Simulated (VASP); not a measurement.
Here is a VASP 6.6.1 calculation.

Contents of INCAR:

```
SYSTEM = Al6N5
  ALGO = Fast
  EDIFF = 1E-6
  ENCUT = 520
  GGA = PE
  ISIF = 2
  ISMEAR = 0
  LASPH = .True.
  LCHARG = .False.
  LREAL = .False.
  LWAVE = .False.
  NBANDS = 32
  NELECT = 40.0
  NELM = 60
  PREC = Accurate
  SIGMA = 0.05
```

The input KPOINTS:

```
k-points
0
Gamma
  6 6 6
  0 0 0
```

The input POSCAR:

```
Al6N5
1.0
    1.6567491603      2.8695737211     -4.1874629538
    1.6567491603     -2.8695737211     -4.1874629538
   -3.3134983206      0.0000000000     -4.1874629538
Al N
6 5
Direct
    0.7500000000      0.0833333333      0.4166666667
    0.4166666667      0.7500000000      0.0833333333
    0.0833333333      0.4166666667      0.7500000000
    0.9166666667      0.5833333333      0.2500000000
    0.5833333333      0.2500000000      0.9166666667
    0.2500000000      0.9166666667      0.5833333333
    0.5833333333      0.9166666667      0.2500000000
    0.2500000000      0.5833333333      0.9166666667
    0.7500000000      0.4166666667      0.0833333333
    0.4922808271      0.0947700771      0.6972593270
    0.0833333333      0.7500000000      0.4166666667
```

Potentials or basis: VASP PAW PBE potentials, release 64 (Al, N).

Command:

```bash
$ cat potpaw_PBE.64/Al/POTCAR potpaw_PBE.64/N/POTCAR > POTCAR
$ mpirun -np 1 vasp_std > vasp.out
```

Task: Predict the largest force.

Result: 12.392 eV/Å.

Forces in eV/Å, atoms in the order of the input:
```
Al    8.435   4.873   3.643
Al    0.884   0.145  -0.205
Al    0.591   0.555  -2.998
Al    2.014  -1.203  -0.011
Al   -1.724  -0.847  -0.134
Al    0.260   2.498   0.295
N    -0.227  -0.148   0.692
N     0.174  -0.331  -0.587
N     0.352   1.223   0.005
N   -10.533  -6.492  -0.682
N    -0.226  -0.272  -0.018
```

Caveat: the cell carries a net charge on a neutralising background, which shifts energy and pressure; the cell differs from its parent crystal (atoms taken out, atom 10 moved 0.125 of the way to it and +0.175 Å across, host rigid).

The PBE single point behind this (11 atoms in its input) took 5.2 min of wall time on one MPI rank of virtual AMD Turin. The machine was shared with other jobs, which can slow a run.
